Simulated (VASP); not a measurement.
Here is a VASP 6.6.1 calculation.

File POSCAR:

```
MgSe
1.0
   -0.0695145347      2.9634977813      2.9634977813
    2.9634977813     -0.0695145347      2.9634977813
    2.9634977813      2.9634977813     -0.0695145347
Mg Se
1 1
Direct
   -0.0021533858     -0.0021533858     -0.0021533858
    0.2521533858      0.2521533858      0.2521533858
```

File INCAR.step1:

```
PREC = Accurate
ENCUT = 500
EDIFF = 1E-8
ISMEAR = 0
SIGMA = 0.01
LREAL = F
LASPH = T
NELM = 80
ALGO = Normal
LWAVE = T
LCHARG = F
GGA = PE
```

File INCAR.step2:

```
PREC = Accurate
ENCUT = 500
EDIFF = 1E-8
ISMEAR = 0
SIGMA = 0.01
LREAL = F
LASPH = T
NELM = 1
ALGO = Exact
LWAVE = T
LCHARG = F
GGA = PE
NBANDS = 228
LOPTICS = T
ISTART = 1
```

INCAR.step3

```
PREC = Accurate
ENCUT = 500
EDIFF = 1E-8
ISMEAR = 0
SIGMA = 0.01
LREAL = F
LASPH = T
ALGO = EVGW0
LWAVE = F
LCHARG = F
GGA = PE
NELMGW = 1
NBANDS = 228
ENCUTGW = 150.0
NOMEGA = 96
PRECFOCK = Fast
ISTART = 1
NBANDSGW = 12
OMEGAMAX = 20
```

KPOINTS

```
Automatic mesh
0
Gamma
  4 4 4
```

Potentials or basis: VASP PAW PBE potentials, release 64 (Mg_GW, Se_GW).

Launch:

```sh
$ cat potpaw_PBE.64/Mg_GW/POTCAR potpaw_PBE.64/Se_GW/POTCAR > POTCAR
$ cp INCAR.step1 INCAR
$ mpirun -np 1 vasp_std > vasp.out
$ cp INCAR.step2 INCAR
$ mpirun -np 1 vasp_std > vasp.out
$ cp INCAR.step3 INCAR
$ mpirun -np 1 vasp_std > vasp.out
```

(1) What does it give for the quasiparticle gap?

(2) What does it give for the least direct quasiparticle gap?

(3) Predict the least direct gap of the starting levels on the mesh.

## Answers

(1) 3.89 eV.

(2) 3.89 eV.

(3) 2.38 eV.

Caveat: the k points lie up to 0.45 Å⁻¹ apart; bands, screening cutoff and mesh are small and nothing is extrapolated, so the quasiparticle values aren't converged; the structure was generated, so it needn't be the stable form of MgSe.

Time and hardware: the VASP run behind this (2 atoms in its input) took 5.7 min on one MPI rank of AMD EPYC 9R45 (Zen 5). The host was shared with other jobs.
